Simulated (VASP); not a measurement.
# Cd16S15 (a cell with a defect) in VASP: single point with PBE

Aim: the single point of Cd16S15 (a cell with a defect) with PBE.

All numbers are computed with VASP 6.6.1; they aren't measurements. Logs are shortened: lines on timing, memory, paths and dates and some standing lists are left out, and cuts for length are marked.

## (1) The cell of the first run

The cell holds a defect, 31 atoms: a = 8.328 Å, b = 8.328 Å, c = 13.535 Å, α = 90.00°, β = 90.00°, γ = 120.00°.

## (2) Single point, PBE

INCAR reads:

```
SYSTEM = Cd16S15
ALGO     = Normal         ! electronic algorithm
EDIFF    = 1E-6           ! SCF threshold, eV
ENCUT    = 400            ! plane-wave cutoff, eV
GGA      = PE             ! functional
GGA_COMPAT= .False.      
ISIF     = 2              ! what is computed and relaxed
ISMEAR   = -1             ! smearing method
LASPH    = .True.         ! aspherical terms in the spheres
LCHARG   = .False.        ! write CHGCAR
LREAL    = Auto         
LWAVE    = .False.        ! write WAVECAR
NBANDS   = 162            ! bands
NELM     = 120            ! most SCF steps
PREC     = Accurate       ! precision mode
SIGMA    = 0.01           ! smearing width, eV
```

KPOINTS reads:

```
k-points
0
Gamma
  1 1 1
  0 0 0
```

POSCAR reads:

```
Cd16S15
1.0
    8.3277842500     -0.0000000600      0.0000000000
   -4.1638920700      7.2120727400      0.0000000000
    0.0000000000      0.0000000000     13.5350132800
Cd S
16 15
Direct
    0.3354862025      0.1700595743      0.2936851939
    0.1706886673      0.3345594390      0.0100489004
    0.3352756875      0.1697824002      0.7523100118
    0.1805252311      0.3252250907      0.4882152580
    0.3394656493      0.6720567298      0.2495701282
    0.1708054705      0.8405410246      0.0100417338
    0.3261232951      0.6652104315      0.7489221318
    0.1800155233      0.8596621574      0.4883280765
    0.8333856739      0.1658566258      0.2494531723
    0.6647111878      0.3346050611      0.0100025761
    0.8400391386      0.1790905468      0.7489721503
    0.6461490955      0.3250226562      0.4883763217
    0.8333476925      0.6719215439      0.2494642547
    0.6687129575      0.8365697709     -0.0096491224
    0.8399317393      0.6652370578      0.7489938717
    0.6687403105      0.8365514683      0.5089398036
    0.3377425754      0.6713318341      0.4365788845
    0.1756871904      0.3298675840      0.1972105934
    0.3353593018      0.1698869471      0.9373462543
    0.1714633275      0.3337513496      0.6760404154
    0.1756133492      0.8504082296      0.1972210108
    0.3264512925      0.6653825041      0.9360281174
    0.1713681347      0.8419567064      0.6761474711
    0.8344665685      0.1675030319      0.4364680609
    0.6550081262      0.3296978726      0.1971521523
    0.8398485480      0.1788517805      0.9360652803
    0.6631920125      0.3337502444      0.6761677148
    0.8340323871      0.6708943773      0.4364848322
    0.6686939079      0.8365614516      0.1764321874
    0.8399288887      0.6654840049      0.9360843420
    0.6687066851      0.8365308085      0.6944896769
```

Potentials or basis: VASP PAW PBE potentials, release 64 (Cd, S).

Command:

```console
> cat potpaw_PBE.64/Cd/POTCAR potpaw_PBE.64/S/POTCAR > POTCAR
> mpirun -np 1 vasp_gam > vasp.out
```

OUTCAR:

```text
SYSTEM = Cd16S15
   EDIFF = 1E-6
   ENCUT = 400
   GGA = PE
   ISIF = 2
   ISMEAR = -1
   LASPH = .True.
   LREAL = Auto
   NELM = 120
   PREC = Accurate

 ion  position               nearest neighbor table
   1  0.335  0.170  0.294-  25 2.65  18 2.65  21 2.65   4 3.45   8 3.46  12 3.46
   2  0.171  0.335  0.010-  18 2.53  19 2.57  26 2.59  22 2.59
   3  0.335  0.170  0.752-  19 2.50  23 2.58  20 2.58  27 2.58
   4  0.181  0.325  0.488-  20 2.55  24 2.60  17 2.60   1 3.45
   5  0.339  0.672  0.250-  17 2.53  18 2.57  21 2.57  29 2.57
   6  0.171  0.841  0.010-  21 2.53  19 2.57  22 2.59  30 2.59
   7  0.326  0.665  0.749-  22 2.53  31 2.58  23 2.59  20 2.59
[... 22 lines left out ...]
  30  0.840  0.665  0.936-  15 2.53  14 2.58  10 2.59   6 2.59
  31  0.669  0.837  0.694-  16 2.51  15 2.58   7 2.58  11 2.58

  LATTYP: Found a hexagonal cell.
 ALAT       =     8.3277842500
 C/A-ratio  =     1.6252838539

  Lattice vectors:

 A1 = (   8.3277842500,  -0.0000000600,   0.0000000000)
 A2 = (  -4.1638920700,   7.2120727400,   0.0000000000)
 A3 = (   0.0000000000,   0.0000000000,  13.5350132800)

Analysis of symmetry for initial positions (statically):
=====================================================================
 Subroutine PRICEL returns:
 Original cell was already a primitive cell.

 Routine SETGRP: Setting up the symmetry group for a
 hexagonal supercell.

 Subroutine GETGRP returns: Found  1 space group operations
 (whereof  1 operations were pure point group operations)
 out of a pool of 24 trial point group operations.

The static configuration has the point symmetry C_1 .

Analysis of symmetry for dynamics (positions and initial velocities):
=====================================================================
 Subroutine PRICEL returns:
 Original cell was already a primitive cell.

 Routine SETGRP: Setting up the symmetry group for a
 hexagonal supercell.

 Subroutine GETGRP returns: Found  1 space group operations
 (whereof  1 operations were pure point group operations)
 out of a pool of 24 trial point group operations.

The dynamic configuration has the point symmetry C_1 .

 Subroutine INISYM returns: Found  1 space group operations
 (whereof  1 operations are pure point group operations),
 and found     1 'primitive' translations

----------------------------------------------------------------------------------------

                                     Primitive cell

  volume of cell :     812.9208

  direct lattice vectors                    reciprocal lattice vectors
     8.327784250 -0.000000060  0.000000000     0.120079961  0.069328196  0.000000000
    -4.163892070  7.212072740  0.000000000     0.000000001  0.138656395  0.000000000
     0.000000000  0.000000000 13.535013280     0.000000000  0.000000000  0.073882454

  length of vectors
     8.327784250  8.327784242 13.535013280     0.138656395  0.138656395  0.073882454

  position of ions in fractional coordinates (direct lattice)
     0.335486203  0.170059574  0.293685194
     0.170688667  0.334559439  0.010048900
     0.335275688  0.169782400  0.752310012
     0.180525231  0.325225091  0.488215258
     0.339465649  0.672056730  0.249570128
     0.170805470  0.840541025  0.010041734
[... 23 lines left out ...]
     0.839928889  0.665484005  0.936084342
     0.668706685  0.836530809  0.694489677

  ion indices of the primitive-cell ions
   primitive index   ion index
                 1           1
                 2           2
                 3           3
                 4           4
                 5           5
                 6           6
[... 23 lines left out ...]
                30          30
                31          31

----------------------------------------------------------------------------------------

 KPOINTS: k-points

Automatic generation of k-mesh.
 Grid dimensions read from file:
 generate k-points for:    1    1    1

 Generating k-lattice:

  Cartesian coordinates                     Fractional coordinates (reciprocal lattice)
     0.120079961  0.069328196  0.000000000     1.000000000  0.000000000  0.000000000
     0.000000001  0.138656395  0.000000000     0.000000000  1.000000000  0.000000000
     0.000000000  0.000000000  0.073882454     0.000000000  0.000000000  1.000000000

  Length of vectors
     0.138656395  0.138656395  0.073882454

  Shift w.r.t. Gamma in fractional coordinates (k-lattice)
     0.000000000  0.000000000  0.000000000

 Subroutine IBZKPT returns following result:
 ===========================================

 Found      1 irreducible k-points:

 Following reciprocal coordinates:
            Coordinates               Weight
  0.000000  0.000000  0.000000      1.000000
   k-points           NKPTS =      1   k-points in BZ     NKDIM =      1   number of bands    NBANDS=    162
   number of dos      NEDOS =    301   number of ions     NIONS =     31
   total plane-waves  NPLWV = 262440
   dimension x,y,z NGX =    54 NGY =   54 NGZ =   90
   dimension x,y,z NGXF=   108 NGYF=  108 NGZF=  180
   ions per type =              16  15
   NGX,Y,Z   is equivalent  to a cutoff of  10.78, 10.78, 11.05 a.u.
   NGXF,Y,Z  is equivalent  to a cutoff of  21.56, 21.56, 22.11 a.u.
 SYSTEM =  Cd16S15
   PREC   = accura    normal or accurate (medium, high low for compatibility)
   ISTART =      0    job   : 0-new  1-cont  2-samecut
   ICHARG =      2    charge: 1-file 2-atom 10-const
   ISPIN  =      1    spin polarized calculation?
   LNONCOLLINEAR =      F non collinear calculations
   LSORBIT =      F    spin-orbit coupling
   LASPH  =      T    aspherical Exc in radial PAW
   ENCUT  =  400.0 eV  29.40 Ry    5.42 a.u.  13.58 13.58 22.07*2*pi/ulx,y,z
   NELM   =    120;   NELMIN=  2; NELMDL= -5     # of ELM steps
   EDIFF  = 0.1E-05   stopping-criterion for ELM
   LREAL  =      T    real-space projection
   EDIFFG = 0.1E-04   stopping-criterion for IOM
   NSW    =      0    number of steps for IOM
[... 5 lines left out ...]
   TEBEG  =    0.0;   TEEND  =   0.0 temperature during run
   PSTRESS=    0.0 pullay stress
   NELECT =     282.0000    total number of electrons
   NUPDOWN=      -1.0000    fix difference up-down
   EMIN   =  10.00;   EMAX   =-10.00  energy-range for DOS
   EFERMI =   0.00;   METHOD = LEGACY
   ISMEAR =    -1;   SIGMA  =   0.01  broadening in eV -4-tet -1-fermi 0-gaus
   EFERMI_NEDOS =   21; number of points for ismear=-14 and -15
   IALGO  =     38    algorithm
   IMIX   =      4    mixing-type and parameters
     AMIX     =   0.40;   BMIX     =  1.00
     AMIX_MAG =   1.60;   BMIX_MAG =  1.00
  volume/ion in A,a.u.               =      26.22       176.96
  Fermi-wavevector in a.u.,A,eV,Ry     =   1.150293  2.173738 18.002873  1.323174
  Thomas-Fermi vector in A             =   2.286958
   LORBIT       =      0    0 simple, 1 ext, 2 COOP (PROOUT), +10 PAW based schemes
   GGA     = PE    functional components
   LHFCALC =     F    Hartree Fock is set to
   AEXX    =    0.0000 exact exchange contribution
   IVDW    =     0    specifies the selected vdW correction
   LEPSILON=     F    determine dielectric tensor
   LRPA    =     F    only Hartree local field effects (RPA)
 non-spin polarized calculation
  energy-cutoff  :      400.00
  volume of cell :      812.92
 maximum number of plane-waves:      7370
 NGX is ok and might be reduce to    54

 number of electron     282.0000042 magnetization

 Free energy of the ion-electron system (eV)
  ---------------------------------------------------
  ext. energy  EPLUGINS =         0.00000000
  ---------------------------------------------------
  free energy    TOTEN  =       -86.60026660 eV

  energy without entropy =      -86.60026660  energy(sigma->0) =      -86.60026660

 E-fermi :   1.2862     XC(G=0):  -8.8982

 val. band max:        1.0181877069   @ k =   0.0000   0.0000   0.0000
 cond. band min:       2.6442072841   @ k =   0.0000   0.0000   0.0000
 fundamental gap:      1.6260195772
 Fermi energy:         1.2861581474

 k-point     1 :       0.0000    0.0000    0.0000
  band No.  band energies     occupation
      1     -11.0828      2.00000
      2     -10.8818      2.00000
      3     -10.8264      2.00000
      4     -10.7939      2.00000
      5     -10.7932      2.00000
      6     -10.6525      2.00000
[... 145 lines left out ...]
    152       4.3967      0.00000
    153       4.5352      0.00000
 [bands above 153 left out]

------------------------ aborting loop because EDIFF is reached ----------------------------------------

  FORCE on cell =-STRESS in cart. coord.  units (eV):
  Direction    XX          YY          ZZ          XY          YZ          ZX
  --------------------------------------------------------------------------------------
  -------------------------------------------------------------------------------------
  Total        7.2090337      7.2140484     -2.1954789      0.0032793     -0.0037456      0.0026376
  in kB       14.2082107     14.2180941     -4.3270469      0.0064632     -0.0073822      0.0051985
  external PRESSURE =       8.0330860 kB  Pullay stress =       0.0000000 kB

 VOLUME and BASIS-vectors are now :
 -----------------------------------------------------------------------------
  energy-cutoff  :      400.00
  volume of cell :      812.92
      direct lattice vectors                 reciprocal lattice vectors
     8.327784250 -0.000000060  0.000000000     0.120079961  0.069328196  0.000000000
    -4.163892070  7.212072740  0.000000000     0.000000001  0.138656395  0.000000000
     0.000000000  0.000000000 13.535013280     0.000000000  0.000000000  0.073882454

 POSITION                                       TOTAL-FORCE (eV/Angst)
 -----------------------------------------------------------------------------------
      2.08575      1.22648      3.97503        -0.001340     -0.003543      0.035459
      0.02839      2.41287      0.13601         0.000871      0.000554     -0.001198
      2.08515      1.22448     10.18253         0.000202      0.002049     -0.005305
      0.14917      2.34555      6.60800         0.021676     -0.012838     -0.013014
      0.02862      4.84692      3.37793         0.000533      0.000082     -0.004653
     -2.07749      6.06204      0.13592        -0.000405      0.000559     -0.000773
[... 23 lines left out ...]
      4.22374      4.79952     12.66991         0.002891     -0.002956      0.006302
      2.08562      6.03312      9.39993        -0.000467      0.000972      0.010839
 -----------------------------------------------------------------------------------
    total drift:                               -0.000494     -0.001680      0.002642

  FREE ENERGIE OF THE ION-ELECTRON SYSTEM (eV)
  ---------------------------------------------------
  free  energy   TOTEN  =       -86.6002666040 eV

  energy  without entropy=      -86.6002666040  energy(sigma->0) =      -86.60026660
```

Wall time 3.6 min (1 thread of Intel Xeon 8481C, shared host); peak memory 0.53 GiB.

Results:

| Item | Value |
| --- | --- |
| Free energy | -86.6003 eV |
| Pressure | 0.8 GPa |
| Largest force | 0.036 eV/Å |
| Band gap on the k mesh | 1.63 eV |

Forces in eV/Å, atoms in the order of the input:
```
Cd  -0.001 -0.004  0.035
Cd   0.001  0.001 -0.001
Cd   0.000  0.002 -0.005
Cd   0.022 -0.013 -0.013
Cd   0.001  0.000 -0.005
Cd   0.000  0.001 -0.001
Cd  -0.002 -0.003 -0.006
Cd   0.001  0.023 -0.013
Cd   0.001  0.002 -0.003
Cd  -0.001  0.001 -0.003
Cd   0.000  0.004 -0.007
Cd  -0.024 -0.014 -0.013
Cd   0.001  0.000 -0.005
Cd   0.000  0.001 -0.013
Cd   0.004 -0.002 -0.006
Cd   0.000  0.001 -0.002
S    0.001 -0.001  0.003
S    0.008 -0.006  0.004
S    0.000  0.000  0.007
S   -0.001  0.001  0.000
S    0.000  0.010  0.003
S   -0.004 -0.001  0.006
S   -0.001  0.000 -0.002
S   -0.001  0.000  0.004
S   -0.008 -0.005  0.006
S    0.001  0.004  0.007
S    0.002  0.000  0.000
S    0.001  0.001  0.004
S    0.000  0.000  0.002
S    0.003 -0.003  0.006
S    0.000  0.001  0.011
```

Caveat: the k points lie up to 0.87 Å⁻¹ apart, too coarse for converged energies, forces and pressures.
